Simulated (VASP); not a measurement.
BeI2:

```
Be I
1.0
     3.83307    0.00000    0.00000
    -1.91654    3.31954    0.00000
     0.00000    0.00000    6.65761
Be I
1 2
Cartesian
  0.0000 0.0000 0.0000
  0.0000 2.2130 1.5152
  1.9165 1.1065 5.1425
```

Base run:

```yaml
Program: VASP 6.6.1
Functional: PBE
Potentials_or_basis: VASP PAW PBE potentials, release 64 (Be, I)
Cutoff: 520 eV
k_mesh: 6 × 6 × 4
Occupations: gaussian, width 0.01 eV
Spin: no spin polarisation
```

Its results: band gap on the k mesh 2.44 eV (least direct gap 2.98 eV); pressure 0.7 GPa; largest force 0.096 eV/Å.

The run is repeated on the same cell with these changes: functional from PBE to HSE06. What comes out?

Band gap on the k mesh 3.26 eV (least direct gap 3.83 eV); pressure -0.1 GPa; largest force 0.225 eV/Å.

Caveats: spin-orbit coupling is left out, which moves the levels of the heavy elements; this functional lacks dispersion, which binds layers or chains, so the pressure and a relaxed spacing across them are unreliable; the PAW data sets were made with another functional, which shifts forces and pressure a little (at least some runs).

A k mesh can miss the band edges.

Wall times with 3 atoms in the input: PBE single point, 12 s; HSE06 single point, 31 min. They ran on one MPI rank of AMD EPYC 9R45 (Zen 5). Launch command: `mpirun -np 1 vasp_std > vasp.out`. Each time covers all that its run computed. The hosts were shared, so the times are rough.
